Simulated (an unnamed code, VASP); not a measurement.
## One calculation of NaBe16, two programs

```xyz
17
Lattice="-2.2900 -3.9664 0.0000 3.4350 -1.9832 0.0000 0.0000 0.0000 7.1769" Properties=species:S:1:pos:R:3 pbc="T T T"
Be   -0.8018   -2.5944   -0.2486
Be    0.5030   -2.4275    1.3222
Be   -0.0363   -4.0786    3.0844
Be   -0.4233   -3.3565    5.1038
Be   -1.0448   -1.1215    0.9231
Be    2.0170   -2.3144    2.7054
Be   -1.9181   -1.6356    4.2503
Be    3.0717   -3.1218    5.3114
Be    1.2698   -2.8130   -0.8373
Be    0.5763   -0.5727    1.9594
Be    0.1076   -1.9709    3.4662
Be    1.6374   -1.4857    4.7091
Be    0.5501   -0.7021   -0.2320
Be    2.0442   -4.5446    2.2895
Be    0.2597    0.1971    3.8163
Be    1.0597   -4.9708    5.6996
Na    2.6113   -0.7634    0.6824
```

Alike in both runs: functional PBE; dispersion D3(BJ); k mesh 3 × 3 × 2; occupations fermi-dirac, width 0.15 eV; no spin polarisation.

The unnamed code relaxed the structure, and its values are those at the end. VASP's run is a single point on that final structure, the one shown.

|  | VASP | unnamed code |
| --- | --- | --- |
| version | VASP 6.6.1 | unnamed code |
| potentials or method | VASP PAW PBE potentials, release 64 (Be, Na_pv) | scalar-relativistic, plane waves, PAW |
| plane-wave cutoff (eV) | 520 | 420 |
| valence electrons in the cell | 39 | 41 |

```tsv
	VASP	unnamed code	unnamed code less VASP
rms of the force components (eV/Å)	0.018	0.018	-0.0004
```

VASP's potentials hold 39 valence electrons a cell and the unnamed code's 41, so a difference there can come from the potentials and not from the codes.

The k mesh is coarse, so the values compare programs but aren't converged.

Time and hardware:

|  | unnamed code | VASP |
| --- | --- | --- |
| wall time | 75 s | not given |
| run on | 1 thread | 1 core |
| processor | Arm Neoverse V1 | Intel Xeon 6975P-C (Granite Rapids) |
| launch command | `dft run input.yaml --threads 1 --pin off --max-ram 3072MiB --backend cpu --events-out ev --progress --plain --runs-dir out` | `mpirun -np 1 vasp_std > vasp.out` |

Each run was timed once on a host shared with other jobs, which can slow it. The unnamed code's time covers its whole relaxation, of 19 steps. The unnamed code was a development build. These times show the scale of the cost.
